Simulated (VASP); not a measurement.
# CeTi2Si2C (P4/mmm) in VASP: density of states with PBE

Aim: the density of states of CeTi2Si2C with PBE.

All numbers are computed with VASP 6.6.1; they aren't measurements. Logs are shortened: lines on timing, memory, paths and dates and some standing lists are left out, and cuts for length are marked.

### Step 1. The cell of the first run

The structure is tetragonal, space group P4/mmm (No. 123). Conventional cell: a = 4.120 Å, b = 4.120 Å, c = 5.427 Å, α = 90.00°, β = 90.00°, γ = 90.00°. Within 3.6 Å of Ce (site symmetry 4/mmm) lie 2 C at 2.71 Å and 8 Si at 3.16 Å and 8 Ti at 3.41 Å. Within 3.2 Å of Si (site symmetry 4mm) lie 2 Si at 2.43 to 3.00 Å and 4 Ti at 2.55 Å and 4 Ce at 3.16 Å. Within 2.7 Å of Ti (site symmetry mmm) lie 2 C at 2.06 Å and 4 Si at 2.55 Å. Within 2.7 Å of C (site symmetry 4/mmm) lie 4 Ti at 2.06 Å.

### Step 2. Density of states, PBE, collinear spin, zero start

The input, POSCAR:

```
CeTi2Si2C
1.0
    4.1200979800      0.0000000000      0.0000000000
    0.0000000000      4.1200979800      0.0000000000
    0.0000000000      0.0000000000      5.4267454100
Ce Si Ti C
1 2 2 1
Direct
    0.0000000000      0.0000000000      0.0000000000
    0.5000000000      0.5000000000      0.2240000000
    0.5000000000      0.5000000000      0.7760000000
    0.0000000000      0.5000000000      0.5000000000
    0.5000000000      0.0000000000      0.5000000000
    0.0000000000      0.0000000000      0.5000000000
```

The input, INCAR.step1:

```
SYSTEM = CeTi2Si2C
PREC = Accurate ; ENCUT = 520
EDIFF = 1E-6 ; ISMEAR = 1
SIGMA = 0.1998 ; LREAL = .False.
LASPH = .True. ; NELM = 150
ALGO = Normal ; ISIF = 2
LWAVE = .False. ; LCHARG = .True.
ISPIN = 2 ; MAGMOM = 0 0 0 0 0 0
LMAXMIX = 6 ; GGA = PE
NBANDS = 37
```

The input, KPOINTS.step1:

```
Automatic mesh
0
Gamma
  6 6 5
  0 0 0
```

The input, INCAR.step2:

```
SYSTEM = CeTi2Si2C
PREC = Accurate ; ENCUT = 520
EDIFF = 1E-6 ; ISMEAR = -5
SIGMA = 0.1998 ; LREAL = .False.
LASPH = .True. ; NELM = 150
ALGO = Normal ; ISIF = 2
LWAVE = .False. ; LCHARG = .False.
ISPIN = 2 ; MAGMOM = 0 0 0 0 0 0
LORBIT = 11 ; LMAXMIX = 6
GGA = PE ; NEDOS = 2001
ICHARG = 11
```

The input, KPOINTS.step2:

```
Automatic mesh
0
Gamma
  9 9 8
  0 0 0
```

Potentials or basis: VASP PAW PBE potentials, release 64 (Ce, Si, Ti_sv, C).

Launch:

```bash
$ cat potpaw_PBE.64/Ce/POTCAR potpaw_PBE.64/Si/POTCAR potpaw_PBE.64/Ti_sv/POTCAR potpaw_PBE.64/C/POTCAR > POTCAR
$ cp INCAR.step1 INCAR
$ cp KPOINTS.step1 KPOINTS
$ mpirun -np 1 vasp_std > vasp.out
$ cp INCAR.step2 INCAR
$ cp KPOINTS.step2 KPOINTS
$ mpirun -np 1 vasp_std > vasp.out
```

OUTCAR:

```text
SYSTEM = CeTi2Si2C
   PREC = Accurate
   ENCUT = 520
   EDIFF = 1E-6
   ISMEAR = -5
   LREAL = .False.
   LASPH = .True.
   NELM = 150
   ISIF = 2
   ISPIN = 2
   LORBIT = 11
   GGA = PE
   ICHARG = 11

 ion  position               nearest neighbor table
   1  0.000  0.000  0.000-   2 3.16   3 3.16   2 3.16   3 3.16   2 3.16   3 3.16   2 3.16   3 3.16

   2  0.500  0.500  0.224-   3 2.43   4 2.55   5 2.55   5 2.55   4 2.55   3 3.00   1 3.16   1 3.16
                             1 3.16   1 3.16
   3  0.500  0.500  0.776-   2 2.43   4 2.55   5 2.55   5 2.55   4 2.55   2 3.00   1 3.16   1 3.16
                             1 3.16   1 3.16
   4  0.000  0.500  0.500-   6 2.06   6 2.06   2 2.55   3 2.55   2 2.55   3 2.55   5 2.91   5 2.91
                             5 2.91   5 2.91
   5  0.500  0.000  0.500-   6 2.06   6 2.06   2 2.55   2 2.55   3 2.55   3 2.55   4 2.91   4 2.91
                             4 2.91   4 2.91
   6  0.000  0.000  0.500-   4 2.06   5 2.06   4 2.06   5 2.06

  LATTYP: Found a simple tetragonal cell.
 ALAT       =     4.1200979800
 C/A-ratio  =     1.3171398924

  Lattice vectors:

 A1 = (   4.1200979800,   0.0000000000,   0.0000000000)
 A2 = (   0.0000000000,   4.1200979800,   0.0000000000)
 A3 = (   0.0000000000,   0.0000000000,   5.4267454100)

Analysis of symmetry for initial positions (statically):
=====================================================================
 Subroutine PRICEL returns:
 Original cell was already a primitive cell.

 Routine SETGRP: Setting up the symmetry group for a
 simple tetragonal supercell.

 Subroutine GETGRP returns: Found 16 space group operations
 (whereof 16 operations were pure point group operations)
 out of a pool of 16 trial point group operations.

The static configuration has the point symmetry D_4h.

Analysis of symmetry for dynamics (positions and initial velocities):
=====================================================================
 Subroutine PRICEL returns:
 Original cell was already a primitive cell.

 Routine SETGRP: Setting up the symmetry group for a
 simple tetragonal supercell.

 Subroutine GETGRP returns: Found 16 space group operations
 (whereof 16 operations were pure point group operations)
 out of a pool of 16 trial point group operations.

The dynamic configuration has the point symmetry D_4h.

Analysis of structural, dynamic, and magnetic symmetry:
=====================================================================
 Subroutine PRICEL returns:
 Original cell was already a primitive cell.
[... 149 lines left out ...]
 spin polarized calculation
 Fermi weights with tetrahedron method with Bloechl corrections
  energy-cutoff  :      520.00
  volume of cell :       92.12
 maximum number of plane-waves:      2516
 NGX is ok and might be reduce to    32

 number of electron      48.0000019 magnetization       0.0016892

 Free energy of the ion-electron system (eV)
  ---------------------------------------------------
  ext. energy  EPLUGINS =         0.00000000
  ---------------------------------------------------
  free energy    TOTEN  =       -45.89217916 eV

  energy without entropy =      -45.89217916  energy(sigma->0) =      -45.89217916

 E-fermi :   9.3398     XC(G=0): -11.5969

 val. band max:        9.3602980600   @ k =   0.4444   0.2222   0.1250
 cond. band min:       9.2973983435   @ k =   0.4444   0.0000   0.2500
 fundamental gap:     -0.0628997165
 Fermi energy:         9.3397876277

 spin component 1

 k-point     1 :       0.0000    0.0000    0.0000
  band No.  band energies     occupation
      1     -47.2091      1.00000
      2     -47.1200      1.00000
      3     -25.0510      1.00000
      4     -23.6678      1.00000
      5     -23.6678      1.00000
      6     -23.5651      1.00000
[... 733 lines left out ...]
     27       9.7117      0.00000
     28       9.7929      0.00000

 [... further k-points ...]

 spin component 2

 k-point     1 :       0.0000    0.0000    0.0000
  band No.  band energies     occupation
      1     -47.2090      1.00000
      2     -47.1199      1.00000
      3     -25.0505      1.00000
      4     -23.6677      1.00000
      5     -23.6677      1.00000
      6     -23.5649      1.00000
[... 733 lines left out ...]
     27       9.7121      0.00000
     28       9.7904      0.00000

 [... further k-points ...]
[... 5 lines left out ...]
  --------------------------------------------------------------------------------------
  -------------------------------------------------------------------------------------
  Total        5.9077542      5.9077542      6.9440752      0.0000000      0.0000000      0.0000000
  in kB      102.7492030    102.7492030    120.7731693      0.0000000      0.0000000      0.0000000
  external PRESSURE =     108.7571918 kB  Pullay stress =       0.0000000 kB

 VOLUME and BASIS-vectors are now :
 -----------------------------------------------------------------------------
  energy-cutoff  :      520.00
  volume of cell :       92.12
      direct lattice vectors                 reciprocal lattice vectors
     4.120097980  0.000000000  0.000000000     0.242712675  0.000000000  0.000000000
     0.000000000  4.120097980  0.000000000     0.000000000  0.242712675  0.000000000
     0.000000000  0.000000000  5.426745410     0.000000000  0.000000000  0.184272510

 POSITION                                       TOTAL-FORCE (eV/Angst)
 -----------------------------------------------------------------------------------
      0.00000      0.00000      0.00000         0.000000     -0.000000     -0.000000
      2.06005      2.06005      1.21559         0.000000      0.000000     -1.677225
      2.06005      2.06005      4.21115        -0.000000      0.000000      1.677225
      0.00000      2.06005      2.71337         0.000000     -0.000000     -0.000000
      2.06005      0.00000      2.71337         0.000000     -0.000000     -0.000000
      0.00000      0.00000      2.71337         0.000000     -0.000000     -0.000000
 -----------------------------------------------------------------------------------
    total drift:                                0.000000      0.000000     -0.000000

  FREE ENERGIE OF THE ION-ELECTRON SYSTEM (eV)
  ---------------------------------------------------
  free  energy   TOTEN  =       -45.8921791577 eV

  energy  without entropy=      -45.8921791577  energy(sigma->0) =      -45.89217916

 total charge

# of ion       s       p       d       f       tot
--------------------------------------------------
    1        2.025   5.724   0.884   0.998   9.630
    2        0.775   0.959   0.000   0.000   1.733
    3        0.775   0.959   0.000   0.000   1.733
    4        2.219   6.237   2.039   0.000  10.494
    5        2.219   6.237   2.039   0.000  10.494
    6        0.913   1.489   0.000   0.000   2.402
--------------------------------------------------
tot          8.924  21.603   4.962   0.998  36.486

 magnetization (x)

# of ion       s       p       d       f       tot
--------------------------------------------------
    1       -0.000  -0.000   0.000   0.001   0.001
    2       -0.000  -0.000   0.000   0.000  -0.000
    3       -0.000  -0.000   0.000   0.000  -0.000
    4        0.000   0.000   0.000   0.000   0.000
    5        0.000   0.000   0.000   0.000   0.000
    6       -0.000  -0.000   0.000   0.000  -0.000
--------------------------------------------------
tot         -0.000  -0.000   0.000   0.001   0.001
```

OUTCAR.step1:

```text
SYSTEM = CeTi2Si2C
   PREC = Accurate
   ENCUT = 520
   EDIFF = 1E-6
   ISMEAR = 1
   LREAL = .False.
   LASPH = .True.
[... 2140 lines left out ...]
      0.00000      2.06005      2.71337         0.000000      0.000000      0.000000
      2.06005      0.00000      2.71337         0.000000      0.000000      0.000000
      0.00000      0.00000      2.71337         0.000000      0.000000      0.000000
 -----------------------------------------------------------------------------------
    total drift:                                0.000000      0.000000     -0.000000

  FREE ENERGIE OF THE ION-ELECTRON SYSTEM (eV)
  ---------------------------------------------------
  free  energy   TOTEN  =       -45.8837790089 eV

  energy  without entropy=      -45.8995917183  energy(sigma->0) =      -45.88904991
```

OSZICAR.step1:

```text
N       E                     dE             d eps       ncg     rms          rms(c)
DAV:   1     0.509052822992E+03    0.50905E+03   -0.21364E+04  4480   0.155E+03
DAV:   2     0.387799567902E+02   -0.47027E+03   -0.43023E+03  4453   0.406E+02
DAV:   3    -0.461704940774E+02   -0.84950E+02   -0.78618E+02  6686   0.149E+02
[... 13 lines left out ...]
DAV:  17    -0.458838104900E+02    0.56710E-04   -0.10468E-04  6579   0.521E-02    0.529E-02
DAV:  18    -0.458838349006E+02   -0.24411E-04   -0.21815E-04  6221   0.996E-02    0.867E-02
DAV:  19    -0.458837835625E+02    0.51338E-04   -0.43632E-05  6727   0.484E-02    0.248E-02
DAV:  20    -0.458837785495E+02    0.50130E-05   -0.85360E-06  6512   0.182E-02    0.488E-03
DAV:  21    -0.458837790089E+02   -0.45941E-06   -0.11363E-06  4204   0.963E-03
   1 F= -.45883779E+02 E0= -.45889050E+02  d E =0.158127E-01  mag=     0.0017
```

Wall time 12 min (1 thread of Intel Xeon Platinum 8124M at 3.00GHz (Skylake/Cascade Lake), shared host); peak memory 0.48 GiB.

Results:

```
Net moment                                            : 0.00 μB per cell
Valence electrons inside the program's atomic spheres : Ce 9.63; Si 1.73; Ti 10.49; C 2.40
```

Levels at points of the mesh, in eV from the Fermi level:
Spin up:
```csv
k point,band 21,band 22,band 23,band 24,band 25,band 26,band 27,band 28
"(0.00, 0.00, 0.00)",-1.50,-1.30,-0.83,-0.15,-0.15,0.14,0.22,0.43
"(0.00, 0.00, 0.50)",-1.58,-1.26,-0.65,-0.17,0.15,0.15,0.53,0.61
```
Spin down:
```csv
k point,band 21,band 22,band 23,band 24,band 25,band 26,band 27,band 28
"(0.00, 0.00, 0.00)",-1.50,-1.30,-0.83,-0.15,-0.15,0.14,0.22,0.43
"(0.00, 0.00, 0.50)",-1.58,-1.26,-0.65,-0.17,0.15,0.15,0.53,0.62
```

Caveat: the magnetic or orbital state may not be the lowest; spin-orbit coupling is left out, which moves the levels of the heavy elements; without U or exact exchange the f levels are misplaced, which can close gaps and shift moments and volumes; tetrahedron occupations give inexact forces and stress in metals.
